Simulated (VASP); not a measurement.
# BAs (F-43m) in VASP: settings compared

Aim: see how the results for BAs move with the level of theory and the settings. Levels: HSE06, LDA, r2SCAN. Tasks: single point.

Program: VASP 6.6.1. These are calculated values, not measurements. Logs are shortened: lines on timing, memory, paths and dates and some standing lists are left out, and cuts for length are marked.

## (1) The cell of the first run

Symmetry: F-43m, No. 216, cubic system. Conventional cell: a = 4.777 Å, b = 4.777 Å, c = 4.777 Å, α = 90.00°, β = 90.00°, γ = 90.00°. Within 2.7 Å of As (site symmetry -43m) lie 4 B at 2.07 Å. Within 2.7 Å of B (site symmetry -43m) lie 4 As at 2.07 Å.

## (2) Single point, HSE06, non-collinear spin, zero start, spin-orbit coupling

Contents of POSCAR:

```
BAs
1.0
    0.0000000000      2.3885000000      2.3885000000
    2.3885000000      0.0000000000      2.3885000000
    2.3885000000      2.3885000000      0.0000000000
As B
1 1
Direct
    0.7500000000      0.7500000000      0.7500000000
    0.0000000000      0.0000000000      0.0000000000
```

Contents of INCAR.step1:

```
SYSTEM = BAs
ALGO = Normal ; EDIFF = 1E-5
ENCUT = 520 ; GGA = PE
GGA_COMPAT = .False. ; ISIF = 2
ISMEAR = -1 ; LASPH = .True.
LCHARG = .False. ; LORBIT = 11
LORBMOM = .True. ; LREAL = .False.
LSORBIT = .True. ; LWAVE = .True.
MAGMOM = 0 0 0 0 0 0 ; NBANDS = 20
NELM = 150 ; PREC = Accurate
SIGMA = 0.05
```

Contents of INCAR.step2:

```
SYSTEM = BAs
ALGO = Normal ; EDIFF = 1E-7
ENCUT = 520 ; GGA = PE
GGA_COMPAT = .False. ; HFSCREEN = 0.2079
ISIF = 2 ; ISMEAR = -1
ISTART = 1 ; LASPH = .True.
LCHARG = .False. ; LHFCALC = .True.
LORBIT = 11 ; LORBMOM = .True.
LREAL = .False. ; LSORBIT = .True.
LWAVE = .False. ; MAGMOM = 0 0 0 0 0 0
NBANDS = 20 ; NELM = 150
PREC = Accurate ; PRECFOCK = Normal
SIGMA = 0.05
```

Contents of KPOINTS:

```
k-points
0
Gamma
  4 4 4
  0 0 0
```

Potentials or basis: VASP PAW PBE potentials, release 64 (As, B).

Started as:

```console
> cat potpaw_PBE.64/As/POTCAR potpaw_PBE.64/B/POTCAR > POTCAR
> cp INCAR.step1 INCAR
> mpirun -np 1 vasp_ncl > vasp.out
> cp INCAR.step2 INCAR
> mpirun -np 1 vasp_ncl > vasp.out
```

OUTCAR:

```text
SYSTEM = BAs
   EDIFF = 1E-7
   ENCUT = 520
   GGA = PE
   HFSCREEN = 0.2079
   ISIF = 2
   ISMEAR = -1
   ISTART = 1
   LASPH = .True.
   LHFCALC = .True.
   LORBIT = 11
   LREAL = .False.
   LSORBIT = .True.
   NELM = 150
   PREC = Accurate
   PRECFOCK = Normal

 ion  position               nearest neighbor table
   1  0.750  0.750  0.750-   2 2.07   2 2.07   2 2.07   2 2.07
   2  0.000  0.000  0.000-   1 2.07   1 2.07   1 2.07   1 2.07

  LATTYP: Found a face centered cubic cell.
 ALAT       =     4.7770000000

  Lattice vectors:

 A1 = (   0.0000000000,   2.3885000000,   2.3885000000)
 A2 = (   2.3885000000,   0.0000000000,   2.3885000000)
 A3 = (   2.3885000000,   2.3885000000,   0.0000000000)

Analysis of symmetry for initial positions (statically):
=====================================================================
 Subroutine PRICEL returns:
 Original cell was already a primitive cell.

 Routine SETGRP: Setting up the symmetry group for a
 face centered cubic supercell.

 Subroutine GETGRP returns: Found 24 space group operations
 (whereof 24 operations were pure point group operations)
 out of a pool of 48 trial point group operations.

The static configuration has the point symmetry T_d .

Analysis of symmetry for dynamics (positions and initial velocities):
=====================================================================
 Subroutine PRICEL returns:
 Original cell was already a primitive cell.

 Routine SETGRP: Setting up the symmetry group for a
 face centered cubic supercell.

 Subroutine GETGRP returns: Found 24 space group operations
 (whereof 24 operations were pure point group operations)
 out of a pool of 48 trial point group operations.

The dynamic configuration has the point symmetry T_d .

Analysis of structural, dynamic, and magnetic symmetry:
=====================================================================
 Subroutine PRICEL returns:
 Original cell was already a primitive cell.

 Routine SETGRP: Setting up the symmetry group for a
 face centered cubic supercell.

 Subroutine GETGRP returns: Found 24 space group operations
 (whereof 24 operations were pure point group operations)
 out of a pool of 48 trial point group operations.

The overall configuration has the point symmetry T_d .

 Subroutine INISYM returns: Found 24 space group operations
 (whereof 24 operations are pure point group operations),
 and found     1 'primitive' translations

----------------------------------------------------------------------------------------

                                     Primitive cell

  volume of cell :      27.2525

  direct lattice vectors                    reciprocal lattice vectors
     0.000000000  2.388500000  2.388500000    -0.209336404  0.209336404  0.209336404
     2.388500000  0.000000000  2.388500000     0.209336404 -0.209336404  0.209336404
     2.388500000  2.388500000  0.000000000     0.209336404  0.209336404 -0.209336404

  length of vectors
     3.377849094  3.377849094  3.377849094     0.362581287  0.362581287  0.362581287

  position of ions in fractional coordinates (direct lattice)
     0.750000000  0.750000000  0.750000000
     0.000000000  0.000000000  0.000000000

  ion indices of the primitive-cell ions
   primitive index   ion index
                 1           1
                 2           2

----------------------------------------------------------------------------------------

 KPOINTS: k-points

Automatic generation of k-mesh.
 Grid dimensions read from file:
 generate k-points for:    4    4    4

 Generating k-lattice:

  Cartesian coordinates                     Fractional coordinates (reciprocal lattice)
    -0.052334101  0.052334101  0.052334101     0.250000000  0.000000000  0.000000000
     0.052334101 -0.052334101  0.052334101     0.000000000  0.250000000  0.000000000
     0.052334101  0.052334101 -0.052334101     0.000000000  0.000000000  0.250000000

  Length of vectors
     0.090645322  0.090645322  0.090645322

  Shift w.r.t. Gamma in fractional coordinates (k-lattice)
     0.000000000  0.000000000  0.000000000

 Subroutine IBZKPT returns following result:
 ===========================================

 Found     10 irreducible k-points:

 Following reciprocal coordinates:
            Coordinates               Weight
  0.000000  0.000000  0.000000      1.000000
  0.250000  0.000000  0.000000      4.000000
 -0.250000  0.000000  0.000000      4.000000
  0.500000  0.000000  0.000000      4.000000
[... 41 lines left out ...]
   IALGO  =     38    algorithm
   IMIX   =      1    mixing-type and parameters
     AMIX     =   0.40;   BMIX     =  1.00
     AMIX_MAG =   1.60;   BMIX_MAG =  1.00
  volume/ion in A,a.u.               =      13.63        91.95
  Fermi-wavevector in a.u.,A,eV,Ry     =   1.088018  2.056057 16.106360  1.183784
  Thomas-Fermi vector in A             =   2.224191
   LORBIT       =     11    0 simple, 1 ext, 2 COOP (PROOUT), +10 PAW based schemes
   GGA     = PE    functional components
   LHFCALC =     T    Hartree Fock is set to
   PRECFOCK=normal    Normal, Fast or Accurate (Low or Medium for compatibility)
   ENCUT4O =  -1.0   cutoff for four orbital integrals eV
   NKREDX  =     1    reduce k-point grid by
   NKREDY  =     1    reduce k-point grid by
   NKREDZ  =     1    reduce k-point grid by
   AEXX    =    0.2500 exact exchange contribution
   HFSCREEN=    0.2079 screening length (either q_TF or 0.3 A-1)
   HFSCREENC=   0.2079 screening length for correlation (either q_TF or 0.3 A-1)
   ENCUTFOCK=  -1.0 apply spherical cutoff to Coloumb kernel
   IVDW    =     0    specifies the selected vdW correction
   LEPSILON=     F    determine dielectric tensor
   LRPA    =     F    only Hartree local field effects (RPA)
  energy-cutoff  :      520.00
  volume of cell :       27.25
 maximum number of plane-waves:      1508
 NGX is ok and might be reduce to    28

 number of electron       8.0000000 magnetization      -0.0000000     -0.0000000     -0.0000000

 number of electron       8.0000000 magnetization       0.0000000      0.0000000      0.0000000

 Free energy of the ion-electron system (eV)
  ---------------------------------------------------
  ext. energy  EPLUGINS =         0.00000000
  ---------------------------------------------------
  free energy    TOTEN  =       -13.10190149 eV

  energy without entropy =      -13.10190149  energy(sigma->0) =      -13.10190149

 E-fermi :   6.7882     XC(G=0):  -8.7453

 val. band max:        5.7873010040   @ k =   0.0000   0.0000   0.0000
 cond. band min:       7.8297683162   @ k =   0.5000   0.5000   0.0000
 fundamental gap:      2.0424673121
 Fermi energy:         6.7881742560

 k-point     1 :       0.0000    0.0000    0.0000
  band No.  band energies     occupation
      1     -11.2098      1.00000
      2     -11.2098      1.00000
      3       5.5598      1.00000
      4       5.5598      1.00000
      5       5.7873      1.00000
      6       5.7873      1.00000
[... 219 lines left out ...]
     19      22.6564      0.00000
     20      22.8348      0.00000

------------------------ aborting loop because EDIFF is reached ----------------------------------------

  FORCE on cell =-STRESS in cart. coord.  units (eV):
  Direction    XX          YY          ZZ          XY          YZ          ZX
  --------------------------------------------------------------------------------------
  -------------------------------------------------------------------------------------
  Total        0.0051336      0.0051336      0.0051336      0.0000000      0.0000000      0.0000000
  in kB        0.3018079      0.3018079      0.3018079      0.0000000      0.0000000      0.0000000
  external PRESSURE =       0.3018079 kB  Pullay stress =       0.0000000 kB

 VOLUME and BASIS-vectors are now :
 -----------------------------------------------------------------------------
  energy-cutoff  :      520.00
  volume of cell :       27.25
      direct lattice vectors                 reciprocal lattice vectors
     0.000000000  2.388500000  2.388500000    -0.209336404  0.209336404  0.209336404
     2.388500000  0.000000000  2.388500000     0.209336404 -0.209336404  0.209336404
     2.388500000  2.388500000  0.000000000     0.209336404  0.209336404 -0.209336404

 POSITION                                       TOTAL-FORCE (eV/Angst)
 -----------------------------------------------------------------------------------
      3.58275      3.58275      3.58275        -0.000000     -0.000000      0.000000
      0.00000      0.00000      0.00000         0.000000      0.000000     -0.000000
 -----------------------------------------------------------------------------------
    total drift:                               -0.000000      0.000001     -0.000000

  FREE ENERGIE OF THE ION-ELECTRON SYSTEM (eV)
  ---------------------------------------------------
  free  energy   TOTEN  =       -13.1019014859 eV

  energy  without entropy=      -13.1019014857  energy(sigma->0) =      -13.10190149

 orbital moment (x)

 # of ion     p       d       tot
 ----------------------------------------
  1        -0.000  -0.000  -0.000
  2        -0.000   0.000  -0.000
 ----------------------------------------
           -0.000  -0.000  -0.000

 orbital moment (y)

 # of ion     p       d       tot
 ----------------------------------------
  1        -0.000   0.000  -0.000
  2         0.000   0.000   0.000
 ----------------------------------------
           -0.000   0.000  -0.000

 orbital moment (z)

 # of ion     p       d       tot
 ----------------------------------------
  1        -0.000   0.000  -0.000
  2        -0.000   0.000  -0.000
 ----------------------------------------
           -0.000   0.000  -0.000

 Spin-Orbit-Coupling matrix elements

 Ion:    1  E_soc:     -0.0208059
 l=   1
     0.0000000    -0.0034363    -0.0034363
    -0.0034363     0.0000000    -0.0034363
    -0.0034363    -0.0034363     0.0000000
 l=   2
     0.0000000    -0.0000172     0.0000000    -0.0000172    -0.0000141
    -0.0000172     0.0000000    -0.0000106    -0.0000172    -0.0000035
     0.0000000    -0.0000106     0.0000000    -0.0000106     0.0000000
    -0.0000172    -0.0000172    -0.0000106     0.0000000    -0.0000035
    -0.0000141    -0.0000035     0.0000000    -0.0000035     0.0000000
 l=   3
     0.0000000     0.0000000     0.0000000     0.0000000     0.0000000     0.0000000     0.0000000
     0.0000000     0.0000000     0.0000000     0.0000000     0.0000000     0.0000000     0.0000000
     0.0000000     0.0000000     0.0000000     0.0000000     0.0000000     0.0000000     0.0000000
     0.0000000     0.0000000     0.0000000     0.0000000     0.0000000     0.0000000     0.0000000
     0.0000000     0.0000000     0.0000000     0.0000000     0.0000000     0.0000000     0.0000000
     0.0000000     0.0000000     0.0000000     0.0000000     0.0000000     0.0000000     0.0000000
     0.0000000     0.0000000     0.0000000     0.0000000     0.0000000     0.0000000     0.0000000

 Ion:    2  E_soc:     -0.0000021
 l=   1
     0.0000000    -0.0000004    -0.0000004
    -0.0000004     0.0000000    -0.0000004
    -0.0000004    -0.0000004     0.0000000
 l=   2
     0.0000000     0.0000000     0.0000000     0.0000000     0.0000000
     0.0000000     0.0000000     0.0000000     0.0000000     0.0000000
     0.0000000     0.0000000     0.0000000     0.0000000     0.0000000
     0.0000000     0.0000000     0.0000000     0.0000000     0.0000000
     0.0000000     0.0000000     0.0000000     0.0000000     0.0000000
 l=   3
     0.0000000     0.0000000     0.0000000     0.0000000     0.0000000     0.0000000     0.0000000
     0.0000000     0.0000000     0.0000000     0.0000000     0.0000000     0.0000000     0.0000000
     0.0000000     0.0000000     0.0000000     0.0000000     0.0000000     0.0000000     0.0000000
     0.0000000     0.0000000     0.0000000     0.0000000     0.0000000     0.0000000     0.0000000
     0.0000000     0.0000000     0.0000000     0.0000000     0.0000000     0.0000000     0.0000000
     0.0000000     0.0000000     0.0000000     0.0000000     0.0000000     0.0000000     0.0000000
     0.0000000     0.0000000     0.0000000     0.0000000     0.0000000     0.0000000     0.0000000

 total charge

# of ion       s       p       d       tot
------------------------------------------
    1        1.178   1.716   0.092   2.986
    2        0.644   1.191   0.000   1.835
--------------------------------------------------
tot          1.822   2.907   0.092   4.821

 magnetization (x)

# of ion       s       p       d       tot
------------------------------------------
    1        0.000   0.000  -0.000   0.000
    2        0.000  -0.000   0.000   0.000
--------------------------------------------------
tot          0.000   0.000  -0.000   0.000

 magnetization (y)

# of ion       s       p       d       tot
------------------------------------------
    1        0.000  -0.000   0.000  -0.000
    2       -0.000   0.000   0.000  -0.000
--------------------------------------------------
tot         -0.000  -0.000   0.000  -0.000

 magnetization (z)

# of ion       s       p       d       tot
------------------------------------------
    1       -0.000  -0.000  -0.000  -0.000
    2       -0.000  -0.000   0.000  -0.000
--------------------------------------------------
tot         -0.000  -0.000  -0.000  -0.000
```

It took 11 min on 1 thread of Intel Xeon Platinum 8259CL at 2.50GHz (Skylake/Cascade Lake), shared host; peak memory 0.33 GiB.

Results:

```yaml
Free_energy: -13.1019 eV
Pressure: 0.0 GPa
Net_moment: 0.00 μB per cell
Valence_electrons_inside_the_program's_atomic_spheres: As 2.99; B 1.83
```

Moments on the atoms (μB; x, y, z):
```
As  0.00 0.00 0.00
B   0.00 0.00 0.00
```

Caveat: the k points lie up to 0.57 Å⁻¹ apart; the PAW data sets were made with another functional, which shifts forces and pressure a little.

[end of part 1 of 2]
